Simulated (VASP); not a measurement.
# Al2O3 (R3m) in VASP: a series of runs

The runs below take Al2O3 through single point, with PBEsol.

All numbers are computed with VASP 6.6.1; they aren't measurements. Logs are shortened: lines on timing, memory, paths and dates and some standing lists are left out, and cuts for length are marked.

## Step 1: The cell of the first run

Symmetry: R3m, No. 160, trigonal system. Conventional cell: a = 2.963 Å, b = 2.963 Å, c = 18.013 Å, α = 90.00°, β = 90.00°, γ = 120.00°. Al (site symmetry 3m) has 6 O at 1.96 to 1.98 Å within 2.6 Å. Within 2.3 Å of Al (site symmetry 3m) lie 5 O at 1.71 to 2.04 Å. Within 2.3 Å of O (site symmetry 3m) lie 3 Al at 1.71 Å. O (site symmetry 3m) has 4 Al at 1.98 to 2.00 Å and 6 O at 2.60 to 2.66 Å within 2.7 Å. O (site symmetry 3m) has 4 Al at 1.96 to 2.04 Å and 6 O at 2.60 to 2.64 Å within 2.7 Å.

## Step 2: Single point, PBEsol

INCAR reads:

```
ALGO = Normal ; EDIFF = 1E-6
ENCUT = 600 ; GGA = PS
GGA_COMPAT = False ; ISIF = 2
ISMEAR = 0 ; LASPH = True
LCHARG = False ; LREAL = False
LWAVE = False ; NBANDS = 20
NELM = 120 ; PREC = Accurate
SIGMA = 0.05
```

KPOINTS reads:

```
k-points
0
Gamma
  9 9 9
```

POSCAR reads:

```
Al2O3
1.0
    1.4815000000      0.8553444238      6.0044666667
   -1.4815000000      0.8553444238      6.0044666667
    0.0000000000     -1.7106888476      6.0044666667
Al O
2 3
Direct
    0.8070662345      0.8070662345      0.8070662345
    0.3067220637      0.3067220637      0.3067220637
    0.9717869623      0.9717869623      0.9717869623
    0.4178883852      0.4178883852      0.4178883852
    0.1935353343      0.1935353343      0.1935353343
```

Potentials or basis: VASP PAW PBE potentials, release 64 (Al, O).

On the command line:

```
$ cat potpaw_PBE.64/Al/POTCAR potpaw_PBE.64/O/POTCAR > POTCAR
$ mpirun -np 1 vasp_std > vasp.out
```

OUTCAR:

```text
EDIFF = 1E-6
   ENCUT = 600
   GGA = PS
   ISIF = 2
   ISMEAR = 0
   LASPH = True
   LREAL = False
   NELM = 120
   PREC = Accurate

 ion  position               nearest neighbor table
   1  0.807  0.807  0.807-   5 1.96   5 1.96   5 1.96   4 1.98   4 1.98   4 1.98
   2  0.307  0.307  0.307-   3 1.71   3 1.71   3 1.71   4 2.00   5 2.04
   3  0.972  0.972  0.972-   2 1.71   2 1.71   2 1.71
   4  0.418  0.418  0.418-   1 1.98   1 1.98   1 1.98   2 2.00
   5  0.194  0.194  0.194-   1 1.96   1 1.96   1 1.96   2 2.04

  LATTYP: Found a trigonal (rhomboedric) cell.
 ALAT       =     6.2434026208
 COS(alpha) =     0.8873864569

  Lattice vectors:

 A1 = (   1.4815000000,   0.8553444238,   6.0044666667)
 A2 = (  -1.4815000000,   0.8553444238,   6.0044666667)
 A3 = (   0.0000000000,  -1.7106888476,   6.0044666667)

Analysis of symmetry for initial positions (statically):
=====================================================================
 Subroutine PRICEL returns:
 Original cell was already a primitive cell.

 Routine SETGRP: Setting up the symmetry group for a
 trigonal (rhombohedral) supercell.

 Subroutine GETGRP returns: Found  6 space group operations
 (whereof  6 operations were pure point group operations)
 out of a pool of 12 trial point group operations.

The static configuration has the point symmetry C_3v.

Analysis of symmetry for dynamics (positions and initial velocities):
=====================================================================
 Subroutine PRICEL returns:
 Original cell was already a primitive cell.

 Routine SETGRP: Setting up the symmetry group for a
 trigonal (rhombohedral) supercell.

 Subroutine GETGRP returns: Found  6 space group operations
 (whereof  6 operations were pure point group operations)
 out of a pool of 12 trial point group operations.

The dynamic configuration has the point symmetry C_3v.

 Subroutine INISYM returns: Found  6 space group operations
 (whereof  6 operations are pure point group operations),
 and found     1 'primitive' translations

----------------------------------------------------------------------------------------

                                     Primitive cell

  volume of cell :      45.6529

  direct lattice vectors                    reciprocal lattice vectors
     1.481500000  0.855344424  6.004466667     0.337495781  0.194853280  0.055514228
    -1.481500000  0.855344424  6.004466667    -0.337495781  0.194853280  0.055514228
     0.000000000 -1.710688848  6.004466667     0.000000000 -0.389706560  0.055514228

  length of vectors
     6.243402621  6.243402621  6.243402621     0.393640741  0.393640741  0.393640741

  position of ions in fractional coordinates (direct lattice)
     0.807066234  0.807066234  0.807066234
     0.306722064  0.306722064  0.306722064
     0.971786962  0.971786962  0.971786962
     0.417888385  0.417888385  0.417888385
     0.193535334  0.193535334  0.193535334

  ion indices of the primitive-cell ions
   primitive index   ion index
                 1           1
                 2           2
                 3           3
                 4           4
                 5           5

----------------------------------------------------------------------------------------

 KPOINTS: k-points

Automatic generation of k-mesh.
 Grid dimensions read from file:
 generate k-points for:    9    9    9

 Generating k-lattice:

  Cartesian coordinates                     Fractional coordinates (reciprocal lattice)
     0.037499531  0.021650364  0.006168248     0.111111111 -0.000000000  0.000000000
    -0.037499531  0.021650364  0.006168248    -0.000000000  0.111111111  0.000000000
     0.000000000 -0.043300729  0.006168248     0.000000000  0.000000000  0.111111111

  Length of vectors
     0.043737860  0.043737860  0.043737860

  Shift w.r.t. Gamma in fractional coordinates (k-lattice)
     0.000000000  0.000000000  0.000000000

 Subroutine IBZKPT returns following result:
 ===========================================

 Found     85 irreducible k-points:

 Following reciprocal coordinates:
            Coordinates               Weight
  0.000000  0.000000  0.000000      1.000000
  0.111111  0.000000  0.000000      6.000000
  0.222222  0.000000  0.000000      6.000000
  0.333333  0.000000  0.000000      6.000000
  0.444444  0.000000  0.000000      6.000000
  0.111111  0.111111  0.000000      6.000000
[... 16 lines left out ...]
 -0.333333  0.333333  0.000000      6.000000
  0.444444  0.444444  0.000000      6.000000
 [... further k-points ...]
   k-points           NKPTS =     85   k-points in BZ     NKDIM =     85   number of bands    NBANDS=     20
   number of dos      NEDOS =    301   number of ions     NIONS =      5
   total plane-waves  NPLWV = 125000
   dimension x,y,z NGX =    50 NGY =   50 NGZ =   50
   dimension x,y,z NGXF=   100 NGYF=  100 NGZF=  100
   ions per type =               2   3
   NGX,Y,Z   is equivalent  to a cutoff of  13.31, 13.31, 13.31 a.u.
[... 31 lines left out ...]
     AMIX_MAG =   1.60;   BMIX_MAG =  1.00
  volume/ion in A,a.u.               =       9.13        61.62
  Fermi-wavevector in a.u.,A,eV,Ry     =   1.321263  2.496824 23.752162  1.745735
  Thomas-Fermi vector in A             =   2.451029
   LORBIT       =      0    0 simple, 1 ext, 2 COOP (PROOUT), +10 PAW based schemes
   GGA     = PS    functional components
   LHFCALC =     F    Hartree Fock is set to
   AEXX    =    0.0000 exact exchange contribution
   IVDW    =     0    specifies the selected vdW correction
   LEPSILON=     F    determine dielectric tensor
   LRPA    =     F    only Hartree local field effects (RPA)
 non-spin polarized calculation
 Gauss-broadening in eV      SIGMA  =   0.05
  energy-cutoff  :      600.00
  volume of cell :       45.65
 maximum number of plane-waves:      1540
 NGX is ok and might be reduce to    50
   NGX = 25   NGY = 25   NGZ = 25

 number of electron      24.0000000 magnetization

 Free energy of the ion-electron system (eV)
  ---------------------------------------------------
  ext. energy  EPLUGINS =         0.00000000
  ---------------------------------------------------
  free energy    TOTEN  =       -38.68825933 eV

  energy without entropy =      -38.68825933  energy(sigma->0) =      -38.68825933

 E-fermi :   6.1561     XC(G=0): -11.5351

 val. band max:        5.9581962625   @ k =   0.0000   0.0000   0.0000
 cond. band min:      10.1832621418   @ k =   0.0000   0.0000   0.0000
 fundamental gap:      4.2250658792
 Fermi energy:         6.1560503966

 k-point     1 :       0.0000    0.0000    0.0000
  band No.  band energies     occupation
      1     -13.9934      2.00000
      2     -12.0483      2.00000
      3     -10.6954      2.00000
      4       1.0511      2.00000
      5       1.2366      2.00000
      6       1.7578      2.00000
[... 12 lines left out ...]
     19      20.3655      0.00000
     20      20.3655      0.00000

 k-point     2 :       0.1111    0.0000    0.0000
  band No.  band energies     occupation
      1     -13.8729      2.00000
      2     -11.9534      2.00000
      3     -10.6368      2.00000
      4       0.6235      2.00000
      5       1.2144      2.00000
      6       1.6883      2.00000
[... 12 lines left out ...]
     19      19.7207      0.00000
     20      20.6766      0.00000

 k-point     3 :       0.2222    0.0000    0.0000
  band No.  band energies     occupation
      1     -13.5480      2.00000
      2     -11.6910      2.00000
      3     -10.5022      2.00000
      4      -0.2312      2.00000
      5       1.0307      2.00000
      6       1.5195      2.00000
[... 12 lines left out ...]
     19      20.0427      0.00000
     20      20.0889      0.00000

 k-point     4 :       0.3333    0.0000    0.0000
  band No.  band energies     occupation
      1     -13.1376      2.00000
      2     -11.3286      2.00000
      3     -10.4013      2.00000
      4      -1.1143      2.00000
      5       0.7079      2.00000
      6       1.3386      2.00000
[... 429 lines left out ...]
 k-point    23 :      -0.3333    0.3333    0.0000
  band No.  band energies     occupation
      1     -12.6458      2.00000
      2     -10.6530      2.00000
      3     -10.5328      2.00000
      4      -0.8314      2.00000
      5      -0.6809      2.00000
      6       0.8260      2.00000
[... 12 lines left out ...]
     19      19.8440      0.00000
     20      20.1974      0.00000

 k-point    24 :       0.4444    0.4444    0.0000
  band No.  band energies     occupation
      1     -12.8327      2.00000
      2     -11.0117      2.00000
      3     -10.4248      2.00000
      4      -1.5866      2.00000
      5       0.1002      2.00000
      6       1.1580      2.00000
[... 12 lines left out ...]
     19      19.3462      0.00000
     20      21.0745      0.00000

 [... further k-points ...]

------------------------ aborting loop because EDIFF is reached ----------------------------------------

  FORCE on cell =-STRESS in cart. coord.  units (eV):
  Direction    XX          YY          ZZ          XY          YZ          ZX
  --------------------------------------------------------------------------------------
  -------------------------------------------------------------------------------------
  Total        2.3071456      2.3071456     -3.5104663      0.0000000      0.0000000      0.0000000
  in kB       80.9687084     80.9687084   -123.1989543      0.0000000      0.0000000      0.0000000
  external PRESSURE =      12.9128208 kB  Pullay stress =       0.0000000 kB

 VOLUME and BASIS-vectors are now :
 -----------------------------------------------------------------------------
  energy-cutoff  :      600.00
  volume of cell :       45.65
      direct lattice vectors                 reciprocal lattice vectors
     1.481500000  0.855344424  6.004466667     0.337495781  0.194853280  0.055514228
    -1.481500000  0.855344424  6.004466667    -0.337495781  0.194853280  0.055514228
     0.000000000 -1.710688848  6.004466667     0.000000000 -0.389706560  0.055514228

 POSITION                                       TOTAL-FORCE (eV/Angst)
 -----------------------------------------------------------------------------------
      0.00000      0.00000     14.53801         0.000000      0.000000     -0.175396
      0.00000      0.00000      5.52511         0.000000      0.000000      0.146745
      0.00000      0.00000     17.50519         0.000000      0.000000      0.001914
      0.00000      0.00000      7.52759         0.000000     -0.000000     -0.112922
      0.00000      0.00000      3.48623         0.000000      0.000000      0.139658
 -----------------------------------------------------------------------------------
    total drift:                               -0.000000     -0.000000      0.000315

  FREE ENERGIE OF THE ION-ELECTRON SYSTEM (eV)
  ---------------------------------------------------
  free  energy   TOTEN  =       -38.6882593292 eV

  energy  without entropy=      -38.6882593292  energy(sigma->0) =      -38.68825933
```

It took 8.3 min on 1 thread of Intel Xeon 8259CL, shared host; peak memory 0.36 GiB.

Results:

- Free energy: -38.6883 eV
- Pressure: 1.3 GPa
- Largest force: 0.175 eV/Å
- Band gap on the k mesh: 4.23 eV

Forces on the atoms (eV/Å):
```
Al   0.000  0.000 -0.175
Al   0.000  0.000  0.147
O    0.000  0.000  0.002
O    0.000  0.000 -0.113
O    0.000  0.000  0.140
```

Levels at points of the mesh, in eV from the valence-band top:
| k point | band 8 | band 9 | band 10 | band 11 | band 12 | band 13 | band 14 | band 15 | band 16 | band 17 |
| --- | --- | --- | --- | --- | --- | --- | --- | --- | --- | --- |
| (0.00, 0.00, 0.00) | -1.48 | -1.48 | -0.66 | -0.66 | 0.00 | 4.23 | 7.68 | 7.90 | 12.65 | 12.65 |

Caveat: the PAW data sets were made with another functional, which shifts forces and pressure a little; an odd mesh through Γ misses points on the zone boundary, where band edges can lie.

## Step 3: Single point, PBEsol

This run uses another cell than the first one, of 9.16 Å³/atom.

INCAR reads:

```
SYSTEM = Al2O3
ALGO = Normal ; EDIFF = 1E-6
ENCUT = 600 ; GGA = PS
GGA_COMPAT = .False. ; ISIF = 2
ISMEAR = 0 ; LASPH = .True.
LCHARG = .False. ; LREAL = .False.
LWAVE = .False. ; NBANDS = 20
NELM = 120 ; PREC = Accurate
SIGMA = 0.05
```

KPOINTS reads:

```
k-points
0
Gamma
  9 9 9
  0 0 0
```

POSCAR, as its differences from that of step 2:

```diff
@@ -2,5 +2,5 @@
 1.0
-    1.4815000000      0.8553444238      6.0044666667
-   -1.4815000000      0.8553444238      6.0044666667
-    0.0000000000     -1.7106888476      6.0044666667
+    1.5606500000      0.9010416976      5.4271000000
+   -1.5606500000      0.9010416976      5.4271000000
+    0.0000000000     -1.8020833952      5.4271000000
 Al O
```

Potentials or basis: VASP PAW PBE potentials, release 64 (Al, O).

On the command line:

```
$ cat potpaw_PBE.64/Al/POTCAR potpaw_PBE.64/O/POTCAR > POTCAR
$ mpirun -np 1 vasp_std > vasp.out
```

It took 4.8 min on 1 thread of Intel Xeon 8259CL, shared host; peak memory 0.34 GiB.

Results (log left out):

* Free energy: -38.5063 eV
* Pressure: -2.1 GPa
* Largest force: 0.790 eV/Å
* Band gap on the k mesh: 3.64 eV

Forces on the atoms (eV/Å):
```
Al   0.000  0.000  0.435
Al   0.000  0.000 -0.329
O    0.000  0.000 -0.093
O    0.000  0.000  0.777
O    0.000  0.000 -0.790
```

Stress tensor (GPa, compression positive):
```
-12.48   0.00   0.00
  0.00 -12.48   0.00
  0.00   0.00  18.66
```

Levels at points of the mesh, in eV from the valence-band top:
```csv
k point,band 10,band 11,band 12,band 13,band 14,band 15
"(0.00, 0.00, 0.00)",-1.38,-1.38,0.00,3.64,7.22,7.57
```

Caveat: the PAW data sets were made with another functional, which shifts forces and pressure a little; an odd mesh through Γ misses points on the zone boundary, where band edges can lie.

## Step 4: Single point, PBEsol

This run uses another cell than the first one, of 9.28 Å³/atom.

INCAR reads:

```
PREC = Accurate
ENCUT = 600
EDIFF = 1E-6
ISMEAR = 0
SIGMA = 0.05
LREAL = F
LASPH = T
NELM = 120
ALGO = Normal
ISIF = 2
LWAVE = F
LCHARG = F
GGA = PS
NBANDS = 20
GGA_COMPAT = F
```

KPOINTS reads:

```
regular mesh
0
Gamma
  9 9 9
```

POSCAR, as its differences from that of step 3:

```diff
@@ -2,5 +2,5 @@
 1.0
-    1.5606500000      0.9010416976      5.4271000000
-   -1.5606500000      0.9010416976      5.4271000000
-    0.0000000000     -1.8020833952      5.4271000000
+    1.5078782493      0.8705739131      5.8890000000
+   -1.5078782493      0.8705739131      5.8890000000
+    0.0000000000     -1.7411478263      5.8890000000
 Al O
```

On the command line:

```
$ cat potpaw_PBE.64/Al/POTCAR potpaw_PBE.64/O/POTCAR > POTCAR
$ mpirun -np 1 vasp_std > vasp.out
```

Run time: 5.9 min. Hardware: 1 thread of Intel Xeon 8259CL, shared host; peak memory 0.35 GiB.

The run converged. Its results:

```
Free energy            : -38.7770 eV
Pressure               : -3.8 GPa
Largest force          : 0.060 eV/Å
Band gap on the k mesh : 3.98 eV
```

Forces on the atoms (eV/Å):
```
Al   0.000  0.000 -0.060
Al   0.000  0.000  0.055
O    0.000  0.000  0.008
O    0.000  0.000 -0.022
O    0.000  0.000  0.018
```

Stress tensor (GPa, compression positive):
```
-1.77  0.00  0.00
 0.00 -1.77  0.00
 0.00  0.00 -7.79
```

Levels at points of the mesh, in eV from the valence-band top:
| k point | band 8 | band 9 | band 10 | band 11 | band 12 | band 13 | band 14 | band 15 | band 16 | band 17 |
| --- | --- | --- | --- | --- | --- | --- | --- | --- | --- | --- |
| (0.00, 0.00, 0.00) | -1.73 | -1.73 | -0.89 | -0.89 | 0.00 | 3.98 | 7.42 | 7.59 | 12.27 | 12.27 |

Caveat: the cell stands under tension; the PAW data sets were made with another functional, which shifts forces and pressure a little; an odd mesh through Γ misses points on the zone boundary, where band edges can lie.

## Step 5: Single point, PBEsol

This run uses another cell than the first one, of 9.27 Å³/atom.

INCAR reads:

```
PREC     = Accurate       # precision mode
ENCUT    = 600            # plane-wave cutoff, eV
EDIFF    = 1E-6           # SCF threshold, eV
ISMEAR   = 0              # smearing method
SIGMA    = 0.05           # smearing width, eV
LREAL    = F              # projectors in reciprocal space
LASPH    = T              # aspherical terms in the spheres
NELM     = 120            # most SCF steps
ALGO     = Normal         # electronic algorithm
ISIF     = 2              # what is computed and relaxed
LWAVE    = F              # write WAVECAR
LCHARG   = T              # write CHGCAR
GGA      = PS             # functional
LELF     = T              # ELF
LVHAR    = T            
NBANDS   = 20             # bands
GGA_COMPAT= F
```

KPOINTS reads:

```
Automatic mesh
0
Gamma
  9 9 9
```

POSCAR, as its differences from that of step 4:

```diff
@@ -2,5 +2,5 @@
 1.0
-    1.5078782493      0.8705739131      5.8890000000
-   -1.5078782493      0.8705739131      5.8890000000
-    0.0000000000     -1.7411478263      5.8890000000
+    1.5870500000      0.9162837447      5.3116333333
+   -1.5870500000      0.9162837447      5.3116333333
+    0.0000000000     -1.8325674895      5.3116333333
 Al O
```

On the command line:

```
$ cat potpaw_PBE.64/Al/POTCAR potpaw_PBE.64/O/POTCAR > POTCAR
$ mpirun -np 1 vasp_std > vasp.out
```

Run time: 5 min. Hardware: 1 thread of Intel Xeon 8259CL, shared host; peak memory 0.34 GiB.

Results (log left out):

```yaml
Free_energy: -38.2289 eV
Pressure: -3.7 GPa
Largest_force: 1.281 eV/Å
Band_gap_on_the_k_mesh: 3.40 eV
```

Forces on the atoms (eV/Å):
```
Al   0.000  0.000  0.650
Al   0.000  0.000 -0.481
O    0.000  0.000 -0.171
O    0.000  0.000  1.281
O    0.000  0.000 -1.279
```

Stress tensor (GPa, compression positive):
```
-17.67   0.00   0.00
  0.00 -17.67   0.00
  0.00   0.00  24.26
```

Levels at points of the mesh, in eV from the valence-band top:
| k point | band 8 | band 9 | band 10 | band 11 | band 12 | band 13 | band 14 | band 15 | band 16 | band 17 |
| --- | --- | --- | --- | --- | --- | --- | --- | --- | --- | --- |
| (0.00, 0.00, 0.00) | -2.55 | -2.55 | -1.41 | -1.41 | 0.00 | 3.40 | 7.20 | 7.54 | 11.17 | 11.17 |

Caveat: the cell stands under tension; the PAW data sets were made with another functional, which shifts forces and pressure a little; an odd mesh through Γ misses points on the zone boundary, where band edges can lie.

## Step 6: Overview

```tsv
cell	gap on the mesh (eV)	pressure (GPa)	largest force (eV/Å)
a = 6.243 Å, angles 27.5°, 5 atoms	4.23	1.3	0.18
a = 5.718 Å, angles 31.7°, 5 atoms	3.64	-2.1	0.79
a = 6.141 Å, angles 28.4°, 5 atoms	3.98	-3.8	0.06
a = 5.619 Å, angles 32.8°, 5 atoms	3.40	-3.7	1.28
```

Alike in all rows: task single point; level PBEsol; potentials or basis VASP PAW PBE potentials, release 64 (Al, O); no spin polarisation; k mesh 9 × 9 × 9; cutoff (eV) 600; smearing gaussian 0.05 eV.

Caveats: the PAW data sets were made with another functional, which shifts forces and pressure a little; an odd mesh through Γ misses points on the zone boundary, where band edges can lie; the cell stands under tension (at least some runs).

Total energies depend on the potentials used, so only differences within one code and one set of settings carry meaning.
